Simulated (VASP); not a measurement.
Wanted: the native input for a VASP 6.6.1 run.

```
Task                   : single point
Functional             : PBE
Dispersion             : D3(BJ)
Potentials or basis    : VASP PAW PBE potentials, release 64 (Hf_pv, S, Se)
Cutoff                 : 400 eV
k mesh                 : 9 × 9 × 1
Occupations            : gaussian, width 0.02 eV
Spin                   : no spin polarisation
Dipole correction      : yes
Further INCAR settings : ALGO = Normal; EDIFF = 1e-06; NBANDS = 18; NELMDL = -8
```

The structure of HfSeS lies in POSCAR:

```
HfSeS
1.0
    3.7200000000      0.0000000000      0.0000000000
   -1.8600000000      3.2216145021      0.0000000000
    0.0000000000      0.0000000000     32.0000000000
Hf S Se
1 1 1
Direct
    0.0000000000      0.0000000000      0.5024143740
    0.3333333333      0.6666666667      0.5495582479
    0.3333333333      0.6666666667      0.4480269979
```

These files were run (other wordings do the same):

INCAR

```
SYSTEM = HfSeS
PREC = Accurate ; ENCUT = 400
EDIFF = 1E-6 ; ISMEAR = 0
SIGMA = 0.02 ; LREAL = .FALSE.
LASPH = .TRUE. ; NELM = 120
ALGO = Normal ; ISIF = 2
LWAVE = .FALSE. ; LCHARG = .FALSE.
LDIPOL = .TRUE. ; IDIPOL = 3
DIPOL = 0.5 0.5 0.500 ; GGA = PE
IVDW = 12 ; NBANDS = 18
GGA_COMPAT = .FALSE. ; NELMDL = -8
```

KPOINTS

```
regular mesh
0
G
  9 9 1
  0 0 0
```

Potentials or basis: VASP PAW PBE potentials, release 64 (Hf_pv, S, Se).

Run with:

```sh
$ cat potpaw_PBE.64/Hf_pv/POTCAR potpaw_PBE.64/S/POTCAR potpaw_PBE.64/Se/POTCAR > POTCAR
$ mpirun -np 1 vasp_std > vasp.out
```

It gave:

The largest force is 0.527 eV/Å. The band gap on the k mesh is 1.02 eV (least direct gap 1.25 eV). The dispersion energy per atom is -0.228 eV.

Caveat: spin-orbit coupling is left out, which moves the levels of the heavy elements.

Run time: 98 s on 1 thread of Intel Xeon 8481C, on a shared host, peak memory 0.35 GiB.
